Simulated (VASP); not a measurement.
# Hg2O: relaxation of cell and atoms with PBE

The system is Hg2O.

```xyz
3
Lattice="4.4550 0.0000 0.0000 -2.2275 3.8581 0.0000 0.0000 0.0000 4.4001" Properties=species:S:1:pos:R:3 pbc="T T T"
Hg    0.0000    2.5721    2.2000
Hg    2.2275    1.2860    2.2000
O     0.0000    0.0000    0.0000
```

The cell was generated, and may not be a known phase.

```yaml
Program: VASP 6.6.1
Task: relaxation of cell and atoms
Functional: PBE
Potentials_or_basis: VASP PAW PBE potentials, release 64 (Hg, O)
Cutoff: 600 eV
k_mesh: 4 × 4 × 3
Occupations: gaussian, width 0.15 eV
Spin: no spin polarisation
Dipole_correction: no
Further_INCAR_settings: ALGO = Normal; EDIFF = 1e-07; IBRION = 2; EDIFFG = -0.08; NSW = 36; ISIF = 3
```

```yaml
Relaxed_volume: 19.74 Å³/atom
Relaxed_cell: a = 4.973 Å, b = 4.973 Å, c = 2.765 Å, α = 90.00°, β = 90.00°, γ = 120.00°
Space_group_after_relaxing_to_0.1_Å: P6/mmm (No. 191)
Energy_gained_by_relaxing: 348.5 meV/atom
Ionic_steps: 13
Pressure_after_relaxing: 0.0 GPa
Band_gap_on_the_k_mesh: zero (bands 15 and 16 overlap by 0.16 eV)
```

Stress tensor (GPa, compression positive):
```
 0.25  0.00  0.00
 0.00  0.25  0.00
 0.00  0.00 -0.42
```

Step by step:
| step | energy change (eV) | largest force (eV/Å) | pressure (GPa) | volume (Å³) |
| --- | --- | --- | --- | --- |
| 1 | 0.0000 | 0.0000 | 3.35 | 75.63 |
| 2 | -0.3829 | 0.0000 | -3.49 | 81.08 |
| 3 | -0.3827 | 0.0000 | -3.44 | 81.02 |
| 4 | -0.5465 | 0.0000 | -3.34 | 75.51 |
| 5 | -0.8743 | 0.0000 | 0.51 | 59.68 |
| 6 | -0.8791 | 0.0000 | 2.92 | 56.71 |
| 7 | -0.8809 | 0.0000 | 1.72 | 58.04 |
| 8 | -0.9420 | 0.0000 | 0.53 | 58.16 |
| 9 | -0.7642 | 0.0000 | 6.53 | 57.31 |
| 10 | -0.9683 | 0.0000 | 0.43 | 58.16 |
| 11 | -1.0396 | 0.0000 | 1.49 | 57.91 |
| 12 | -1.0319 | 0.0000 | -1.87 | 61.31 |
| 13 | -1.0455 | 0.0000 | 0.03 | 59.22 |

Final structure:
```cif
data_structure
_symmetry_space_group_name_H-M 'P 1'
_symmetry_Int_Tables_number 1
_cell_length_a 4.9735
_cell_length_b 4.9735
_cell_length_c 2.7646
_cell_angle_alpha 90.000
_cell_angle_beta 90.000
_cell_angle_gamma 120.000
_cell_volume 59.22
loop_
_atom_site_label
_atom_site_type_symbol
_atom_site_fract_x
_atom_site_fract_y
_atom_site_fract_z
_atom_site_occupancy
Hg1 Hg 0.33333 0.66667 0.50000 1
Hg2 Hg 0.66667 0.33333 0.50000 1
O1 O 0.00000 0.00000 0.00000 1
```

Levels at points of the mesh, in eV from the Fermi level:
```tsv
k point	band 11	band 12	band 13	band 14	band 15	band 16	band 17	band 18	band 19
(0.00, 0.00, 0.00)	-5.01	-5.01	-1.18	-1.18	0.19	1.05	2.66	2.66	8.79
(0.50, 0.00, 0.00)	-4.96	-4.52	-3.13	-2.15	-0.10	0.22	3.14	4.99	10.00
```

It took 3.4 min on 1 thread of Intel Xeon 8481C (shared host), peak memory 0.22 GiB.

Caveat: the k points lie up to 0.76 Å⁻¹ apart in the final cell; the volume moved by over 15 % at a fixed basis, so the end points are rough; semilocal functionals underestimate gaps, and a narrow one can read as zero; spin-orbit coupling is left out, which moves the levels of the heavy elements.
